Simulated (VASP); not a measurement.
Set up this calculation in VASP 6.6.1, as the native input.

| Property | Result |
| --- | --- |
| Task | single point |
| Functional | PBE |
| Potentials or basis | VASP PAW PBE potentials, release 64 (Ti_sv, Al) |
| Cutoff | 500 eV |
| k mesh | 16 × 16 × 10 |
| Occupations | gaussian, width 0.1 eV |
| Spin | no spin polarisation |
| Dipole correction | no |
| Further INCAR settings | ALGO = Normal; EDIFF = 1e-06; NBANDS = 14 |

The structure of TiAl lies in POSCAR:

```
TiAl
1.0
    1.9972158116     -1.9972158116      0.0000000000
    1.9972158116      1.9972158116      0.0000000000
    0.0000000000      0.0000000000      4.0690048131
Ti Al
1 1
Direct
    0.0000000000      0.0000000000      0.0000000000
    0.5000000000      0.5000000000      0.5000000000
```

One way to write it, as run:

INCAR

```
SYSTEM = TiAl
PREC = Accurate
ENCUT = 500
EDIFF = 1E-6
ISMEAR = 0
SIGMA = 0.1
LREAL = .FALSE.
LASPH = .TRUE.
NELM = 120
ALGO = Normal
ISIF = 2
LWAVE = .FALSE.
LCHARG = .TRUE.
GGA = PE
LELF = .TRUE.
LVHAR = .TRUE.
NBANDS = 14
GGA_COMPAT = .FALSE.
```

KPOINTS

```
Automatic mesh
0
G
  16 16 10
  0 0 0
```

Potentials or basis: VASP PAW PBE potentials, release 64 (Ti_sv, Al).

Command:

```console
$ cat potpaw_PBE.64/Ti_sv/POTCAR potpaw_PBE.64/Al/POTCAR > POTCAR
$ mpirun -np 1 vasp_std > vasp.out
```

It gave:

```yaml
Pressure: 0.0 GPa
Band_gap_on_the_k_mesh: zero (an odd number of electrons rules out a gap without spin polarisation)
```

It used 110 s of CPU time on 1 thread of Intel Xeon 8481C (shared host).
